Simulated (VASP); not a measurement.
# Cd3N2 (P6_3/m) in VASP: single point with PBE

Aim: the single point of Cd3N2 with PBE.

All numbers are computed with VASP 6.6.1; they aren't measurements. Logs are shortened: lines on timing, memory, paths and dates and some standing lists are left out, and cuts for length are marked.

## 1. The cell of the first run

It takes space group P6_3/m (No. 176, hexagonal). Conventional cell: a = 5.995 Å, b = 5.995 Å, c = 5.016 Å, α = 90.00°, β = 90.00°, γ = 120.00°. Within 3.1 Å of Cd (site symmetry m) lie 5 N at 2.25 to 3.05 Å and 2 Cd at 3.01 Å. N (site symmetry -6) has 9 Cd at 2.25 to 3.05 Å within 3.1 Å. Within 3.2 Å of N (site symmetry -3) lie 6 Cd at 2.39 Å and 2 N at 2.51 Å.

The cell was generated, and may not be a known phase.

## 2. Single point, PBE

File INCAR:

```
SYSTEM = Cd3N2
PREC = Accurate
ENCUT = 600
EDIFF = 1E-6
ISMEAR = 0
SIGMA = 0.15
LREAL = .FALSE.
LASPH = .TRUE.
NELM = 120
ALGO = Normal
ISIF = 2
LWAVE = .FALSE.
LCHARG = .TRUE.
GGA = PE
LELF = .TRUE.
LVHAR = .TRUE.
NBANDS = 57
GGA_COMPAT = .FALSE.
```

File KPOINTS:

```
regular mesh
0
G
  2 2 3
  0 0 0
```

File POSCAR:

```
Cd3N2
1.0
    5.9946939621      0.0000000023      0.0000000000
   -2.9973469831      5.1915572579      0.0000000000
    0.0000000000      0.0000000000      5.0163818885
Cd N
6 4
Direct
    0.3651438516      0.0573203011      0.2500000000
    0.6348561484      0.9426796989      0.7500000000
    0.9426796989      0.3078235506      0.2500000000
    0.0573203011      0.6921764494      0.7500000000
    0.6921764494      0.6348561484      0.2500000000
    0.3078235506      0.3651438516      0.7500000000
    0.3333333333      0.6666666667      0.2500000000
    0.6666666667      0.3333333333      0.7500000000
    0.0000000000      0.0000000000      0.0000000000
    0.0000000000      0.0000000000      0.5000000000
```

Potentials or basis: VASP PAW PBE potentials, release 64 (Cd, N).

Launch:

```
$ cat potpaw_PBE.64/Cd/POTCAR potpaw_PBE.64/N/POTCAR > POTCAR
$ mpirun -np 1 vasp_std > vasp.out
```

OUTCAR:

```text
SYSTEM = Cd3N2
   PREC = Accurate
   ENCUT = 600
   EDIFF = 1E-6
   ISMEAR = 0
   LREAL = .FALSE.
   LASPH = .TRUE.
   NELM = 120
   ISIF = 2
   GGA = PE

 ion  position               nearest neighbor table
   1  0.365  0.057  0.250-   7 2.25   9 2.39  10 2.39   5 3.01   3 3.01   6 3.23   6 3.23   4 3.23
                             4 3.23   2 3.24   2 3.24   5 3.53   3 3.53
   2  0.635  0.943  0.750-   8 2.25   9 2.39  10 2.39   6 3.01   4 3.01   5 3.23   5 3.23   3 3.23
                             3 3.23   1 3.24   1 3.24   6 3.53   4 3.53
   3  0.943  0.308  0.250-   7 2.25   9 2.39  10 2.39   1 3.01   5 3.01   2 3.23   2 3.23   6 3.23
                             6 3.23   4 3.24   4 3.24   5 3.53   1 3.53
   4  0.057  0.692  0.750-   8 2.25   9 2.39  10 2.39   2 3.01   6 3.01   1 3.23   1 3.23   5 3.23
                             5 3.23   3 3.24   3 3.24   6 3.53   2 3.53
   5  0.692  0.635  0.250-   7 2.25   9 2.39  10 2.39   1 3.01   3 3.01   2 3.23   2 3.23   4 3.23
                             4 3.23   6 3.24   6 3.24   1 3.53   3 3.53
   6  0.308  0.365  0.750-   8 2.25   9 2.39  10 2.39   2 3.01   4 3.01   1 3.23   1 3.23   3 3.23
                             3 3.23   5 3.24   5 3.24   2 3.53   4 3.53
   7  0.333  0.667  0.250-   3 2.25   1 2.25   5 2.25
   8  0.667  0.333  0.750-   4 2.25   2 2.25   6 2.25
   9  0.000  0.000  0.000-   1 2.39   2 2.39   5 2.39   6 2.39   3 2.39   4 2.39
  10  0.000  0.000  0.500-   1 2.39   2 2.39   5 2.39   6 2.39   3 2.39   4 2.39

  LATTYP: Found a hexagonal cell.
 ALAT       =     5.9946939621
 C/A-ratio  =     0.8368036667

  Lattice vectors:

 A1 = (   5.9946939621,   0.0000000023,   0.0000000000)
 A2 = (  -2.9973469831,   5.1915572579,   0.0000000000)
 A3 = (   0.0000000000,   0.0000000000,   5.0163818885)

Analysis of symmetry for initial positions (statically):
=====================================================================
 Subroutine PRICEL returns:
 Original cell was already a primitive cell.

 Routine SETGRP: Setting up the symmetry group for a
 hexagonal supercell.

 Subroutine GETGRP returns: Found 12 space group operations
 (whereof  6 operations were pure point group operations)
 out of a pool of 24 trial point group operations.

The static configuration has the point symmetry S_6 .
 The point group associated with its full space group is C_6h.

Analysis of symmetry for dynamics (positions and initial velocities):
=====================================================================
 Subroutine PRICEL returns:
 Original cell was already a primitive cell.

 Routine SETGRP: Setting up the symmetry group for a
 hexagonal supercell.

 Subroutine GETGRP returns: Found 12 space group operations
 (whereof  6 operations were pure point group operations)
 out of a pool of 24 trial point group operations.

The dynamic configuration has the point symmetry S_6 .
 The point group associated with its full space group is C_6h.

 Subroutine INISYM returns: Found 12 space group operations
 (whereof  6 operations are pure point group operations),
 and found     1 'primitive' translations

----------------------------------------------------------------------------------------

                                     Primitive cell

  volume of cell :     156.1188

  direct lattice vectors                    reciprocal lattice vectors
     5.994693962  0.000000002  0.000000000     0.166814187  0.096310216  0.000000000
    -2.997346983  5.191557258  0.000000000    -0.000000000  0.192620432  0.000000000
     0.000000000  0.000000000  5.016381888     0.000000000  0.000000000  0.199346864

  length of vectors
     5.994693962  5.994693962  5.016381888     0.192620432  0.192620432  0.199346864

  position of ions in fractional coordinates (direct lattice)
     0.365143852  0.057320301  0.250000000
     0.634856148  0.942679699  0.750000000
     0.942679699  0.307823551  0.250000000
     0.057320301  0.692176449  0.750000000
     0.692176449  0.634856148  0.250000000
     0.307823551  0.365143852  0.750000000
     0.333333333  0.666666667  0.250000000
     0.666666667  0.333333333  0.750000000
     0.000000000  0.000000000  0.000000000
     0.000000000  0.000000000  0.500000000

  ion indices of the primitive-cell ions
   primitive index   ion index
                 1           1
                 2           2
                 3           3
                 4           4
                 5           5
                 6           6
                 7           7
                 8           8
                 9           9
                10          10

----------------------------------------------------------------------------------------

 KPOINTS: regular mesh

Automatic generation of k-mesh.
 Grid dimensions read from file:
 generate k-points for:    2    2    3

 Generating k-lattice:

  Cartesian coordinates                     Fractional coordinates (reciprocal lattice)
     0.083407094  0.048155108  0.000000000     0.500000000  0.000000000  0.000000000
    -0.000000000  0.096310216  0.000000000    -0.000000000  0.500000000  0.000000000
     0.000000000  0.000000000  0.066448955     0.000000000  0.000000000  0.333333333

  Length of vectors
     0.096310216  0.096310216  0.066448955

  Shift w.r.t. Gamma in fractional coordinates (k-lattice)
     0.000000000  0.000000000  0.000000000

 Subroutine IBZKPT returns following result:
 ===========================================

 Found      4 irreducible k-points:

 Following reciprocal coordinates:
            Coordinates               Weight
  0.000000  0.000000  0.000000      1.000000
  0.500000  0.000000  0.000000      3.000000
  0.000000  0.000000  0.333333      2.000000
  0.500000  0.000000  0.333333      6.000000
   k-points           NKPTS =      4   k-points in BZ     NKDIM =      4   number of bands    NBANDS=     57
   number of dos      NEDOS =    301   number of ions     NIONS =     10
   total plane-waves  NPLWV =  92160
   dimension x,y,z NGX =    48 NGY =   48 NGZ =   40
   dimension x,y,z NGXF=    96 NGYF=   96 NGZF=   80
   ions per type =               6   4
   NGX,Y,Z   is equivalent  to a cutoff of  13.31, 13.31, 13.26 a.u.
   NGXF,Y,Z  is equivalent  to a cutoff of  26.62, 26.62, 26.51 a.u.
 SYSTEM =  Cd3N2
   PREC   = accura    normal or accurate (medium, high low for compatibility)
   ISTART =      0    job   : 0-new  1-cont  2-samecut
   ICHARG =      2    charge: 1-file 2-atom 10-const
   ISPIN  =      1    spin polarized calculation?
   LNONCOLLINEAR =      F non collinear calculations
   LSORBIT =      F    spin-orbit coupling
   LASPH  =      T    aspherical Exc in radial PAW
   ENCUT  =  600.0 eV  44.10 Ry    6.64 a.u.  11.97 11.97 10.02*2*pi/ulx,y,z
   NELM   =    120;   NELMIN=  2; NELMDL= -5     # of ELM steps
   EDIFF  = 0.1E-05   stopping-criterion for ELM
   LREAL  =      F    real-space projection
   EDIFFG = 0.1E-04   stopping-criterion for IOM
   NSW    =      0    number of steps for IOM
   IBRION =     -1    ionic relax: 0-MD 1-quasi-New 2-CG
   NFREE  =      0    steps in history (QN), initial steepest desc. (CG)
   ISIF   =      2    stress and relaxation
   ISYM   =      2    0-nonsym 1-usesym 2-fastsym
   POTIM  = 0.5000    time-step for ionic-motion
   TEBEG  =    0.0;   TEEND  =   0.0 temperature during run
   PSTRESS=    0.0 pullay stress
   NELECT =      92.0000    total number of electrons
   NUPDOWN=      -1.0000    fix difference up-down
   EMIN   =  10.00;   EMAX   =-10.00  energy-range for DOS
   EFERMI =   0.00;   METHOD = LEGACY
   ISMEAR =     0;   SIGMA  =   0.15  broadening in eV -4-tet -1-fermi 0-gaus
   EFERMI_NEDOS =   21; number of points for ismear=-14 and -15
   IALGO  =     38    algorithm
   IMIX   =      4    mixing-type and parameters
     AMIX     =   0.40;   BMIX     =  1.00
     AMIX_MAG =   1.60;   BMIX_MAG =  1.00
  volume/ion in A,a.u.               =      15.61       105.35
  Fermi-wavevector in a.u.,A,eV,Ry     =   1.372521  2.593689 25.630847  1.883814
  Thomas-Fermi vector in A             =   2.498121
   LORBIT       =      0    0 simple, 1 ext, 2 COOP (PROOUT), +10 PAW based schemes
   GGA     = PE    functional components
   LHFCALC =     F    Hartree Fock is set to
   AEXX    =    0.0000 exact exchange contribution
   IVDW    =     0    specifies the selected vdW correction
   LEPSILON=     F    determine dielectric tensor
   LRPA    =     F    only Hartree local field effects (RPA)
 non-spin polarized calculation
 Gauss-broadening in eV      SIGMA  =   0.15
  energy-cutoff  :      600.00
  volume of cell :      156.12
 maximum number of plane-waves:      5222
 NGX is ok and might be reduce to    48
   NGX = 23   NGY = 23   NGZ = 21

 number of electron      92.0000020 magnetization

 Free energy of the ion-electron system (eV)
  ---------------------------------------------------
  ext. energy  EPLUGINS =         0.00000000
  ---------------------------------------------------
  free energy    TOTEN  =       -29.22594848 eV

  energy without entropy =      -29.16730822  energy(sigma->0) =      -29.19662835

 E-fermi :   2.5925     XC(G=0): -11.2942

 val. band max:        2.4557158526   @ k =   0.5000   0.0000   0.0000
 cond. band min:       2.6144171093   @ k =   0.5000   0.0000   0.3333
 fundamental gap:      0.1587012568
 Fermi energy:         2.5924993333

 k-point     1 :       0.0000    0.0000    0.0000
  band No.  band energies     occupation
      1     -11.8399      2.00000
      2     -10.6705      2.00000
      3     -10.5504      2.00000
      4      -9.9863      2.00000
      5      -6.1043      2.00000
      6      -6.0671      2.00000
[... 49 lines left out ...]
     56       8.1538      0.00000
     57       9.7784      0.00000

 k-point     2 :       0.5000    0.0000    0.0000
  band No.  band energies     occupation
      1     -11.7324      2.00000
      2     -10.6536      2.00000
      3     -10.5634      2.00000
      4      -9.9924      2.00000
      5      -6.0170      2.00000
      6      -5.9991      2.00000
[... 49 lines left out ...]
     56       8.5174      0.00000
     57       9.3837      0.00000

 k-point     3 :       0.0000    0.0000    0.3333
  band No.  band energies     occupation
      1     -11.4661      2.00000
      2     -10.6392      2.00000
      3     -10.6216      2.00000
      4     -10.4845      2.00000
      5      -5.9226      2.00000
      6      -5.9226      2.00000
[... 49 lines left out ...]
     56       9.0598      0.00000
     57       9.3673      0.00000

 k-point     4 :       0.5000    0.0000    0.3333
  band No.  band energies     occupation
      1     -11.3852      2.00000
      2     -10.6145      2.00000
      3     -10.5663      2.00000
      4     -10.5369      2.00000
      5      -6.0055      2.00000
      6      -5.9186      2.00000
[... 49 lines left out ...]
     56       9.6293      0.00000
     57       9.8250      0.00000

------------------------ aborting loop because EDIFF is reached ----------------------------------------

  FORCE on cell =-STRESS in cart. coord.  units (eV):
  Direction    XX          YY          ZZ          XY          YZ          ZX
  --------------------------------------------------------------------------------------
  -------------------------------------------------------------------------------------
  Total        0.7032717      0.7032717      1.0392094     -0.0000005     -0.0000000      0.0000000
  in kB        7.2173617      7.2173617     10.6649389     -0.0000055     -0.0000000      0.0000000
  external PRESSURE =       8.3665541 kB  Pullay stress =       0.0000000 kB

 VOLUME and BASIS-vectors are now :
 -----------------------------------------------------------------------------
  energy-cutoff  :      600.00
  volume of cell :      156.12
      direct lattice vectors                 reciprocal lattice vectors
     5.994693962  0.000000002  0.000000000     0.166814187  0.096310216  0.000000000
    -2.997346983  5.191557258  0.000000000    -0.000000000  0.192620432  0.000000000
     0.000000000  0.000000000  5.016381888     0.000000000  0.000000000  0.199346864

 POSITION                                       TOTAL-FORCE (eV/Angst)
 -----------------------------------------------------------------------------------
      2.01712      0.29758      1.25410        -0.011715      0.033504      0.000000
      0.98023      4.89398      3.76229         0.011715     -0.033504      0.000000
      4.72842      1.59808      1.25410        -0.023158     -0.026898     -0.000000
     -1.73108      3.59347      3.76229         0.023158      0.026898     -0.000000
      2.24650      3.29589      1.25410         0.034873     -0.006606     -0.000000
      0.75085      1.89567      3.76229        -0.034873      0.006606     -0.000000
     -0.00000      3.46104      1.25410         0.000000      0.000000      0.000000
      2.99735      1.73052      3.76229         0.000000      0.000000     -0.000000
      0.00000      0.00000      0.00000         0.000000      0.000000      0.000000
      0.00000      0.00000      2.50819         0.000000      0.000000      0.000000
 -----------------------------------------------------------------------------------
    total drift:                                0.000000     -0.000000      0.000000

  FREE ENERGIE OF THE ION-ELECTRON SYSTEM (eV)
  ---------------------------------------------------
  free  energy   TOTEN  =       -29.2259484767 eV

  energy  without entropy=      -29.1673082167  energy(sigma->0) =      -29.19662835
```

It took 56 s on 1 thread of Intel Xeon 8481C, shared host; peak memory 0.29 GiB.

Results:

| Item | Value |
| --- | --- |
| Free energy | -29.2259 eV |
| Pressure | 0.8 GPa |
| Largest force | 0.035 eV/Å |
| Band gap on the k mesh | zero (bands 46 and 47 overlap by 0.51 eV) |

Forces on the atoms (eV/Å):
```
Cd  -0.012  0.034  0.000
Cd   0.012 -0.034  0.000
Cd  -0.023 -0.027  0.000
Cd   0.023  0.027  0.000
Cd   0.035 -0.007  0.000
Cd  -0.035  0.007  0.000
N    0.000  0.000  0.000
N    0.000  0.000  0.000
N    0.000  0.000  0.000
N    0.000  0.000  0.000
```

Stress tensor (GPa, compression positive):
```
0.72 0.00 0.00
0.00 0.72 0.00
0.00 0.00 1.07
```

Caveat: the k points lie up to 0.61 Å⁻¹ apart, too coarse for converged energies and pressures of a metal.

The gap in the log of VASP goes by the Fermi energy; the results here count the filled bands.